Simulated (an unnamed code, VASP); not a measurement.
C in VASP and in the unnamed code

File INCAR:

```
PREC = Accurate ; ENCUT = 1300
EDIFF = 1E-6 ; ISMEAR = -1
SIGMA = 0.05 ; LREAL = F
LASPH = T ; NELM = 120
ALGO = Normal ; ISIF = 2
LWAVE = F ; LCHARG = F
NBANDS = 16 ; GGA_COMPAT = F
```

The input KPOINTS:

```
Automatic mesh
0
Gamma
  13 13 7
```

Contents of POSCAR:

```
C
1.0
    2.4497381997      0.0000000000      0.0000000000
   -1.2248690999      2.1215355136      0.0000000000
    0.0000000000      0.0000000000      4.0803854456
C
4
Direct
    0.3333333333      0.6666666667      0.0628291463
    0.6666666667      0.3333333333      0.5628291463
    0.3333333333      0.6666666667      0.4371708537
    0.6666666667      0.3333333333      0.9371708537
```

Input for the unnamed code:

```yaml
crystal:
  lattice:
    - [2.4497381997, 0.0, 0.0]
    - [-1.2248690999, 2.1215355136, 0.0]
    - [0.0, 0.0, 4.0803854456]
  atoms:
    - { symbol: C, position: [0.3333333333, 0.6666666667, 0.0628291463] }
    - { symbol: C, position: [0.6666666667, 0.3333333333, 0.5628291463] }
    - { symbol: C, position: [0.3333333333, 0.6666666667, 0.4371708537] }
    - { symbol: C, position: [0.6666666667, 0.3333333333, 0.9371708537] }
hamiltonian:
  xc: lda
  pseudopotentials:
    kind: paw
    paw:
      C: "pseudopotentials/C.paw"
basis:
  ecutwfc: 420
  fft_grid_basis: typed
kpoints:
  mp_grid: { grid: [13, 13, 7], shift: [0, 0, 0] }
magnetization:
  spin_polarized: false
scf:
  occupations: { method: fermi_dirac, width: 0.05 }
  lower_state_search: "off"
output:
  stress: true
  write_density: true
  write_potential: true
  elf: true
  volumetric_format: npy
```

Alike in both runs: task single point; functional LDA; k mesh 13 × 13 × 7; occupations fermi-dirac, width 0.05 eV; no spin polarisation.

|  | VASP | unnamed code |
| --- | --- | --- |
| version | VASP 6.6.1 | unnamed code |
| potentials or method | VASP PAW LDA potentials, release 64 (C_h) | plane waves (420 eV) with PAW, scalar-relativistic |
| plane-wave cutoff (eV) | 1300 | 420 |
| valence electrons in the cell | 16 | 16 |

```csv
,VASP,unnamed code,unnamed code less VASP
gap on the k mesh at the Fermi level (eV),3.01,3.02,+0.014
pressure (GPa),21.6,20.6,-1.03
"traceless stress, the component that is largest in VASP (GPa)",0.26,0.29,+0.028
```

The unnamed code warns that its potentials were made for another functional, while VASP's fit it. LDA's correlation is that of Perdew and Zunger in VASP and of Perdew and Wang (1992) in the unnamed code.
